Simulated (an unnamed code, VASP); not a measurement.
Ga3Se: VASP beside the unnamed code

Contents of INCAR:

```
SYSTEM = Ga3Se
PREC = Accurate ; ENCUT = 500
EDIFF = 1E-6 ; ISMEAR = -1
SIGMA = 0.1 ; LREAL = .FALSE.
LASPH = .TRUE. ; NELM = 120
ALGO = Normal ; ISIF = 2
LWAVE = .FALSE. ; LCHARG = .FALSE.
GGA = PE ; IVDW = 12
NBANDS = 30 ; GGA_COMPAT = .FALSE.
```

File KPOINTS:

```
Automatic mesh
0
G
  4 4 4
  0 0 0
```

The input POSCAR:

```
Ga3Se
1.0
    4.3413100000      0.0021800000      0.0006200000
    0.0021800000      4.4800900000     -0.0006700000
    0.0006200000     -0.0006700000      4.3779600000
Ga Se
3 1
Direct
    0.0008500000      0.5021400000      0.4971400000
    0.5029777582      0.0050341972      0.5061306835
    0.5008500000      0.4974000000      0.0063700000
    0.9934600000      0.0000500000      0.9935300000
```

Input for the unnamed code:

```yaml
crystal:
  lattice:
    - [4.34131, 0.00218, 0.00062]
    - [0.00218, 4.48009, -0.00067]
    - [0.00062, -0.00067, 4.37796]
  atoms:
    - { symbol: Ga, position: [0.00085, 0.50214, 0.49714] }
    - { symbol: Ga, position: [0.502977758194248, 0.005034197224853007, 0.5061306835151669] }
    - { symbol: Ga, position: [0.50085, 0.4974, 0.00637] }
    - { symbol: Se, position: [0.99346, 5.0e-05, 0.99353] }
basis:
  ecutwfc: 540.0
  xc_grid: 2
kpoints:
  mp_grid:
    grid: [4, 4, 4]
hamiltonian:
  xc: pbe
  dispersion: d3bj
scf:
  convergence:
    dr2_threshold: 1.0e-09
  occupations:
    method: fermi_dirac
    width: 0.1
output:
  forces: true
  stress: true
```

Alike in both runs: task single point; functional PBE; dispersion D3(BJ); k mesh 4 × 4 × 4; occupations fermi-dirac, width 0.1 eV; no spin polarisation.

|  | VASP | unnamed code |
| --- | --- | --- |
| version | VASP 6.6.1 | unnamed code |
| potentials or method | VASP PAW PBE potentials, release 64 (Ga_d, Se), cutoff 500 eV | plane waves, PAW |
| valence electrons in the cell | 45 | 55 |

|  | VASP | unnamed code | unnamed code less VASP |
| --- | --- | --- | --- |
| pressure (GPa) | -1.6 | -1.6 | -0.04 |
| rms of the force components (eV/Å) | 0.023 | 0.022 | -0.0004 |

Atom by atom the forces differ by 0.001 eV/Å (rms over components). VASP's potentials hold 45 valence electrons a cell and the unnamed code's 55, so a difference there can come from the potentials and not from the codes. The unnamed code's warnings: stress scf threshold loose.

The k mesh is coarse, so the values compare programs but aren't converged.
